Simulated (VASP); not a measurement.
# RbBr (Fm-3m) in VASP: a series of runs

Runs on RbBr. Level: PBE. Tasks: single point, relaxation of cell and atoms.

All numbers are computed with VASP 6.6.1; they aren't measurements. Logs are shortened: lines on timing, memory, paths and dates and some standing lists are left out, and cuts for length are marked.

## (1) The cell of the first run

It takes space group Fm-3m (No. 225, cubic). Conventional cell: a = 7.017 Å, b = 7.017 Å, c = 7.017 Å, α = 90.00°, β = 90.00°, γ = 90.00°. Rb (site symmetry m-3m) has 6 Br at 3.51 Å within 4.6 Å. Within 4.6 Å of Br (site symmetry m-3m) lie 6 Rb at 3.51 Å.

## (2) Single point, PBE

Input file INCAR:

```
PREC = Accurate
ENCUT = 500
EDIFF = 1E-6
ISMEAR = 0
SIGMA = 0.02
LREAL = F
LASPH = T
NELM = 120
ALGO = Normal
ISIF = 2
LWAVE = F
LCHARG = F
GGA = PE
NBANDS = 15
GGA_COMPAT = F
```

Input file KPOINTS:

```
Automatic mesh
0
Gamma
  6 6 6
```

Input file POSCAR:

```
RbBr
1.0
    0.0000000000      3.5086850727      3.5086850727
    3.5086850727      0.0000000000      3.5086850727
    3.5086850727      3.5086850727      0.0000000000
Rb Br
1 1
Direct
    0.0000000000      0.0000000000      0.0000000000
    0.5000000000      0.5000000000      0.5000000000
```

Potentials or basis: VASP PAW PBE potentials, release 64 (Rb_sv, Br).

Started as:

```
> cat potpaw_PBE.64/Rb_sv/POTCAR potpaw_PBE.64/Br/POTCAR > POTCAR
> mpirun -np 1 vasp_std > vasp.out
```

OUTCAR:

```text
PREC = Accurate
   ENCUT = 500
   EDIFF = 1E-6
   ISMEAR = 0
   LREAL = F
   LASPH = T
   NELM = 120
   ISIF = 2
   GGA = PE

 ion  position               nearest neighbor table
   1  0.000  0.000  0.000-   2 3.51   2 3.51   2 3.51   2 3.51   2 3.51   2 3.51
   2  0.500  0.500  0.500-   1 3.51   1 3.51   1 3.51   1 3.51   1 3.51   1 3.51

  LATTYP: Found a face centered cubic cell.
 ALAT       =     7.0173701454

  Lattice vectors:

 A1 = (   0.0000000000,   3.5086850727,   3.5086850727)
 A2 = (   3.5086850727,   0.0000000000,   3.5086850727)
 A3 = (   3.5086850727,   3.5086850727,   0.0000000000)

Analysis of symmetry for initial positions (statically):
=====================================================================
 Subroutine PRICEL returns:
 Original cell was already a primitive cell.

 Routine SETGRP: Setting up the symmetry group for a
 face centered cubic supercell.

 Subroutine GETGRP returns: Found 48 space group operations
 (whereof 48 operations were pure point group operations)
 out of a pool of 48 trial point group operations.

The static configuration has the point symmetry O_h .

Analysis of symmetry for dynamics (positions and initial velocities):
=====================================================================
 Subroutine PRICEL returns:
 Original cell was already a primitive cell.

 Routine SETGRP: Setting up the symmetry group for a
 face centered cubic supercell.

 Subroutine GETGRP returns: Found 48 space group operations
 (whereof 48 operations were pure point group operations)
 out of a pool of 48 trial point group operations.

The dynamic configuration has the point symmetry O_h .

 Subroutine INISYM returns: Found 48 space group operations
 (whereof 48 operations are pure point group operations),
 and found     1 'primitive' translations

----------------------------------------------------------------------------------------

                                     Primitive cell

  volume of cell :      86.3899

  direct lattice vectors                    reciprocal lattice vectors
     0.000000000  3.508685073  3.508685073    -0.142503528  0.142503528  0.142503528
     3.508685073  0.000000000  3.508685073     0.142503528 -0.142503528  0.142503528
     3.508685073  3.508685073  0.000000000     0.142503528  0.142503528 -0.142503528

  length of vectors
     4.962030016  4.962030016  4.962030016     0.246823350  0.246823350  0.246823350

  position of ions in fractional coordinates (direct lattice)
     0.000000000  0.000000000  0.000000000
     0.500000000  0.500000000  0.500000000

  ion indices of the primitive-cell ions
   primitive index   ion index
                 1           1
                 2           2

----------------------------------------------------------------------------------------

 KPOINTS: Automatic mesh

Automatic generation of k-mesh.
 Grid dimensions read from file:
 generate k-points for:    6    6    6

 Generating k-lattice:

  Cartesian coordinates                     Fractional coordinates (reciprocal lattice)
    -0.023750588  0.023750588  0.023750588     0.166666667  0.000000000  0.000000000
     0.023750588 -0.023750588  0.023750588     0.000000000  0.166666667  0.000000000
     0.023750588  0.023750588 -0.023750588     0.000000000  0.000000000  0.166666667

  Length of vectors
     0.041137225  0.041137225  0.041137225

  Shift w.r.t. Gamma in fractional coordinates (k-lattice)
     0.000000000  0.000000000  0.000000000

 Subroutine IBZKPT returns following result:
 ===========================================

 Found     16 irreducible k-points:

 Following reciprocal coordinates:
            Coordinates               Weight
  0.000000  0.000000  0.000000      1.000000
  0.166667  0.000000  0.000000      8.000000
  0.333333  0.000000  0.000000      8.000000
  0.500000  0.000000  0.000000      4.000000
  0.166667  0.166667  0.000000      6.000000
  0.333333  0.166667  0.000000     24.000000
[... 8 lines left out ...]
 -0.333333  0.333333  0.166667     24.000000
 -0.333333  0.500000  0.166667     12.000000
   k-points           NKPTS =     16   k-points in BZ     NKDIM =     16   number of bands    NBANDS=     15
   number of dos      NEDOS =    301   number of ions     NIONS =      2
   total plane-waves  NPLWV =  46656
   dimension x,y,z NGX =    36 NGY =   36 NGZ =   36
   dimension x,y,z NGXF=    72 NGYF=   72 NGZF=   72
   ions per type =               1   1
   NGX,Y,Z   is equivalent  to a cutoff of  12.06, 12.06, 12.06 a.u.
   NGXF,Y,Z  is equivalent  to a cutoff of  24.12, 24.12, 24.12 a.u.
 SYSTEM =  unknown system
   PREC   = accura    normal or accurate (medium, high low for compatibility)
   ISTART =      0    job   : 0-new  1-cont  2-samecut
   ICHARG =      2    charge: 1-file 2-atom 10-const
   ISPIN  =      1    spin polarized calculation?
   LNONCOLLINEAR =      F non collinear calculations
   LSORBIT =      F    spin-orbit coupling
   LASPH  =      T    aspherical Exc in radial PAW
   ENCUT  =  500.0 eV  36.75 Ry    6.06 a.u.   9.05  9.05  9.05*2*pi/ulx,y,z
   NELM   =    120;   NELMIN=  2; NELMDL= -5     # of ELM steps
   EDIFF  = 0.1E-05   stopping-criterion for ELM
   LREAL  =      F    real-space projection
[... 7 lines left out ...]
   TEBEG  =    0.0;   TEEND  =   0.0 temperature during run
   PSTRESS=    0.0 pullay stress
   NELECT =      16.0000    total number of electrons
   NUPDOWN=      -1.0000    fix difference up-down
   EMIN   =  10.00;   EMAX   =-10.00  energy-range for DOS
   EFERMI =   0.00;   METHOD = LEGACY
   ISMEAR =     0;   SIGMA  =   0.02  broadening in eV -4-tet -1-fermi 0-gaus
   EFERMI_NEDOS =   21; number of points for ismear=-14 and -15
   IALGO  =     38    algorithm
   IMIX   =      4    mixing-type and parameters
     AMIX     =   0.40;   BMIX     =  1.00
     AMIX_MAG =   1.60;   BMIX_MAG =  1.00
  volume/ion in A,a.u.               =      43.19       291.49
  Fermi-wavevector in a.u.,A,eV,Ry     =   0.933169  1.763434 11.848020  0.870805
  Thomas-Fermi vector in A             =   2.059843
   LORBIT       =      0    0 simple, 1 ext, 2 COOP (PROOUT), +10 PAW based schemes
   GGA     = PE    functional components
   LHFCALC =     F    Hartree Fock is set to
   AEXX    =    0.0000 exact exchange contribution
   IVDW    =     0    specifies the selected vdW correction
   LEPSILON=     F    determine dielectric tensor
   LRPA    =     F    only Hartree local field effects (RPA)
 non-spin polarized calculation
 Gauss-broadening in eV      SIGMA  =   0.02
  energy-cutoff  :      500.00
  volume of cell :       86.39
 maximum number of plane-waves:      2210
   NGX = 19   NGY = 19   NGZ = 19

 number of electron      16.0000000 magnetization

 Free energy of the ion-electron system (eV)
  ---------------------------------------------------
  ext. energy  EPLUGINS =         0.00000000
  ---------------------------------------------------
  free energy    TOTEN  =        -6.11555457 eV

  energy without entropy =       -6.11555457  energy(sigma->0) =       -6.11555457

 E-fermi :  -1.8404     XC(G=0):  -6.9582

 val. band max:       -2.0053460738   @ k =   0.0000   0.0000   0.0000
 cond. band min:       2.1836214405   @ k =   0.0000   0.0000   0.0000
 fundamental gap:      4.1889675142
 Fermi energy:        -1.8404128188

 k-point     1 :       0.0000    0.0000    0.0000
  band No.  band energies     occupation
      1     -26.5740      2.00000
      2     -14.1204      2.00000
      3     -10.6449      2.00000
      4     -10.6449      2.00000
      5     -10.6449      2.00000
      6      -2.0053      2.00000
      7      -2.0053      2.00000
      8      -2.0053      2.00000
      9       2.1836      0.00000
     10       5.2462      0.00000
     11       5.2462      0.00000
     12       5.2462      0.00000
     13       6.0868      0.00000
     14       6.0868      0.00000
     15       8.8142      0.00000

 k-point     2 :       0.1667    0.0000    0.0000
  band No.  band energies     occupation
      1     -26.5724      2.00000
      2     -14.1275      2.00000
      3     -10.6467      2.00000
      4     -10.6467      2.00000
      5     -10.6373      2.00000
      6      -2.2724      2.00000
      7      -2.0840      2.00000
      8      -2.0839      2.00000
      9       2.7773      0.00000
     10       5.1037      0.00000
     11       5.5521      0.00000
     12       5.5521      0.00000
     13       6.4487      0.00000
     14       6.4487      0.00000
     15       9.7454      0.00000

 k-point     3 :       0.3333    0.0000    0.0000
  band No.  band energies     occupation
      1     -26.5692      2.00000
      2     -14.1416      2.00000
      3     -10.6501      2.00000
      4     -10.6501      2.00000
      5     -10.6221      2.00000
      6      -2.6995      2.00000
      7      -2.2322      2.00000
      8      -2.2322      2.00000
      9       3.9941      0.00000
     10       5.1677      0.00000
     11       6.4006      0.00000
     12       6.4006      0.00000
     13       7.3564      0.00000
     14       7.3564      0.00000
     15       9.1592      0.00000
[... 199 lines left out ...]
 k-point    15 :      -0.3333    0.3333    0.1667
  band No.  band energies     occupation
      1     -26.5662      2.00000
      2     -14.1094      2.00000
      3     -10.7187      2.00000
      4     -10.7130      2.00000
      5     -10.6341      2.00000
      6      -2.5777      2.00000
      7      -2.3271      2.00000
      8      -2.2952      2.00000
      9       4.9124      0.00000
     10       5.1259      0.00000
     11       6.2384      0.00000
     12       6.5258      0.00000
     13       7.9449      0.00000
     14       8.5810      0.00000
     15       8.5925      0.00000

 k-point    16 :      -0.3333    0.5000    0.1667
  band No.  band energies     occupation
      1     -26.5657      2.00000
      2     -14.0909      2.00000
      3     -10.7611      2.00000
      4     -10.7199      2.00000
      5     -10.6502      2.00000
      6      -2.4016      2.00000
      7      -2.3664      2.00000
      8      -2.2548      2.00000
      9       4.3002      0.00000
     10       5.5617      0.00000
     11       5.8022      0.00000
     12       6.6537      0.00000
     13       7.7436      0.00000
     14       8.5716      0.00000
     15       8.9607      0.00000

------------------------ aborting loop because EDIFF is reached ----------------------------------------

  FORCE on cell =-STRESS in cart. coord.  units (eV):
  Direction    XX          YY          ZZ          XY          YZ          ZX
  --------------------------------------------------------------------------------------
  -------------------------------------------------------------------------------------
  Total        0.0079892      0.0079892      0.0079892      0.0000000      0.0000000     -0.0000000
  in kB        0.1481665      0.1481665      0.1481665      0.0000000      0.0000000     -0.0000000
  external PRESSURE =       0.1481665 kB  Pullay stress =       0.0000000 kB

 VOLUME and BASIS-vectors are now :
 -----------------------------------------------------------------------------
  energy-cutoff  :      500.00
  volume of cell :       86.39
      direct lattice vectors                 reciprocal lattice vectors
     0.000000000  3.508685073  3.508685073    -0.142503528  0.142503528  0.142503528
     3.508685073  0.000000000  3.508685073     0.142503528 -0.142503528  0.142503528
     3.508685073  3.508685073  0.000000000     0.142503528  0.142503528 -0.142503528

 POSITION                                       TOTAL-FORCE (eV/Angst)
 -----------------------------------------------------------------------------------
      0.00000      0.00000      0.00000         0.000000      0.000000      0.000000
      3.50869      3.50869      3.50869        -0.000000     -0.000000     -0.000000
 -----------------------------------------------------------------------------------
    total drift:                                0.000000      0.000000      0.000000

  FREE ENERGIE OF THE ION-ELECTRON SYSTEM (eV)
  ---------------------------------------------------
  free  energy   TOTEN  =        -6.1155545719 eV

  energy  without entropy=       -6.1155545719  energy(sigma->0) =       -6.11555457
```

Wall time 23 s (1 thread of AMD EPYC 7R13 (Zen 3), shared host); peak memory 0.17 GiB.

Results:

* Free energy: -6.1156 eV
* Pressure: 0.0 GPa
* Band gap on the k mesh: 4.19 eV

## (3) Relaxation of cell and atoms, PBE

This run uses another cell than the first one, of 40.27 Å³/atom.

Input file INCAR:

```
PREC = Accurate
ENCUT = 500
EDIFF = 1E-7
ISMEAR = 0
SIGMA = 0.02
LREAL = False
LASPH = True
NELM = 120
ALGO = Normal
ISIF = 3
LWAVE = False
LCHARG = False
GGA = PE
IBRION = 2
NSW = 100
EDIFFG = -0.005
GGA_COMPAT = False
NELMIN = 4
```

KPOINTS is that of step 2.

Input file POSCAR:

```
RbBr
1.0
    0.0000000000      3.4275000000      3.4275000000
    3.4275000000      0.0000000000      3.4275000000
    3.4275000000      3.4275000000      0.0000000000
Rb Br
1 1
Direct
    0.0000000000      0.0000000000      0.0000000000
    0.5000000000      0.5000000000      0.5000000000
```

Potentials or basis: VASP PAW PBE potentials, release 64 (Rb_sv, Br).

Started as:

```
> cat potpaw_PBE.64/Rb_sv/POTCAR potpaw_PBE.64/Br/POTCAR > POTCAR
> mpirun -np 1 vasp_std > vasp.out
```

OUTCAR:

```text
PREC = Accurate
   ENCUT = 500
   EDIFF = 1E-7
   ISMEAR = 0
   LREAL = False
   LASPH = True
   NELM = 120
   ISIF = 3
   GGA = PE
   IBRION = 2
   NSW = 100
   EDIFFG = -0.005
   NELMIN = 4

 ion  position               nearest neighbor table
   1  0.000  0.000  0.000-   2 3.43   2 3.43   2 3.43   2 3.43   2 3.43   2 3.43
   2  0.500  0.500  0.500-   1 3.43   1 3.43   1 3.43   1 3.43   1 3.43   1 3.43

  LATTYP: Found a face centered cubic cell.
 ALAT       =     6.8550000000

  Lattice vectors:

 A1 = (   0.0000000000,   3.4275000000,   3.4275000000)
 A2 = (   3.4275000000,   0.0000000000,   3.4275000000)
 A3 = (   3.4275000000,   3.4275000000,   0.0000000000)

Analysis of symmetry for initial positions (statically):
[... 173 lines left out ...]
  Total        0.5115781      0.5115781      0.5115781      0.0000000      0.0000000      0.0000000
  in kB       10.1779459     10.1779459     10.1779459      0.0000000      0.0000000      0.0000000
  external PRESSURE =      10.1779459 kB  Pullay stress =       0.0000000 kB
[... 95 lines left out ...]
--------------------------------------- Ionic step        4  -------------------------------------------

 number of electron      16.0000000 magnetization

 Free energy of the ion-electron system (eV)
  ---------------------------------------------------
  ext. energy  EPLUGINS =         0.00000000
  ---------------------------------------------------
  free energy    TOTEN  =        -6.11519038 eV

  energy without entropy =       -6.11519038  energy(sigma->0) =       -6.11519038

 E-fermi :  -1.8926     XC(G=0):  -6.9527

 val. band max:       -2.0102299347   @ k =   0.0000   0.0000   0.0000
 cond. band min:       2.1759283550   @ k =   0.0000   0.0000   0.0000
 fundamental gap:      4.1861582898
 Fermi energy:        -1.8926241831

 k-point     1 :       0.0000    0.0000    0.0000
  band No.  band energies     occupation
      1     -26.5817      2.00000
      2     -14.1242      2.00000
      3     -10.6526      2.00000
      4     -10.6526      2.00000
      5     -10.6526      2.00000
      6      -2.0102      2.00000
      7      -2.0102      2.00000
      8      -2.0102      2.00000
      9       2.1759      0.00000
     10       5.2408      0.00000
     11       5.2408      0.00000
     12       5.2408      0.00000
[... 252 lines left out ...]
  FREE ENERGIE OF THE ION-ELECTRON SYSTEM (eV)
  ---------------------------------------------------
  free  energy   TOTEN  =        -6.1151903830 eV

  energy  without entropy=       -6.1151903830  energy(sigma->0) =       -6.11519038

 reached required accuracy - stopping structural energy minimisation
```

OSZICAR:

```text
N       E                     dE             d eps       ncg     rms          rms(c)
DAV:   1     0.936713215139E+02    0.93671E+02   -0.68038E+03   384   0.112E+03
DAV:   2    -0.308916138992E+00   -0.93980E+02   -0.87464E+02   592   0.188E+02
DAV:   3    -0.619388104689E+01   -0.58850E+01   -0.58651E+01   484   0.531E+01
[... 39 lines left out ...]
DAV:   5    -0.611518846307E+01   -0.53561E-05   -0.91035E-06   680   0.192E-02    0.732E-03
DAV:   6    -0.611519045525E+01   -0.19922E-05   -0.10891E-06   424   0.102E-02    0.166E-03
DAV:   7    -0.611519056656E+01   -0.11131E-06   -0.39180E-08   348   0.160E-03    0.818E-04
DAV:   8    -0.611519037554E+01    0.19102E-06   -0.21959E-08   228   0.132E-03    0.964E-05
DAV:   9    -0.611519038300E+01   -0.74660E-08   -0.33064E-09   228   0.428E-04
   4 F= -.61151904E+01 E0= -.61151904E+01  d E =-.176271E-01
```

CONTCAR:

```text
RbBr
   1.00000000000000
     0.0000000000000000    3.5103085094144397    3.5103085094144397
     3.5103085094144397    0.0000000000000000    3.5103085094144397
     3.5103085094144397    3.5103085094144397   -0.0000000000000000
  Rb              Br
     1     1
Direct
     0.0000000000000000    0.0000000000000000    0.0000000000000000
     0.5000000000000000    0.5000000000000000    0.5000000000000000

  0.00000000E+00  0.00000000E+00  0.00000000E+00
  0.00000000E+00  0.00000000E+00  0.00000000E+00
```

It took 58 s on 1 thread of AMD EPYC 7R13 (Zen 3), shared host; peak memory 0.18 GiB.

Results:

- Free energy: -6.1152 eV
- Relaxed volume: 43.25 Å³/atom
- Relaxed cell: a = 4.964 Å, b = 4.964 Å, c = 4.964 Å, α = 60.00°, β = 60.00°, γ = 60.00°
- Space group after relaxing (to 0.1 Å): Fm-3m (No. 225)
- Energy gained by relaxing: 8.8 meV/atom
- Ionic steps: 4
- Pressure after relaxing: 0.0 GPa
- Band gap on the k mesh: 4.19 eV

Step by step:
```csv
step,energy change (eV),largest force (eV/Å),pressure (GPa),volume (Å³)
1,0.0000,0.0000,1.02,80.53
2,-0.0136,0.0000,0.45,83.55
3,-0.0175,0.0000,-0.06,86.92
4,-0.0176,0.0000,0.00,86.51
```

Final structure:
```
CELL_PARAMETERS angstrom
0.00000 3.51031 3.51031
3.51031 0.00000 3.51031
3.51031 3.51031 0.00000
ATOMIC_POSITIONS crystal
Rb 0.00000 0.00000 0.00000
Br 0.50000 0.50000 0.50000
```

Levels at points of the mesh, in eV from the valence-band top:
| k point | band 5 | band 6 | band 7 | band 8 | band 9 | band 10 | band 11 | band 12 |
| --- | --- | --- | --- | --- | --- | --- | --- | --- |
| (0.00, 0.00, 0.00) | -8.64 | 0.00 | 0.00 | 0.00 | 4.19 | 7.25 | 7.25 | 7.25 |
| (0.50, 0.00, 0.00) | -8.61 | -0.87 | -0.30 | -0.30 | 6.63 | 7.46 | 9.27 | 9.27 |
| (0.50, 0.50, 0.00) | -8.70 | -0.45 | -0.15 | -0.15 | 5.67 | 6.86 | 8.84 | 9.06 |

PBE gaps usually lie below the measured ones, often by a third to a half. Zero-point motion and thermal expansion aren't in these numbers.
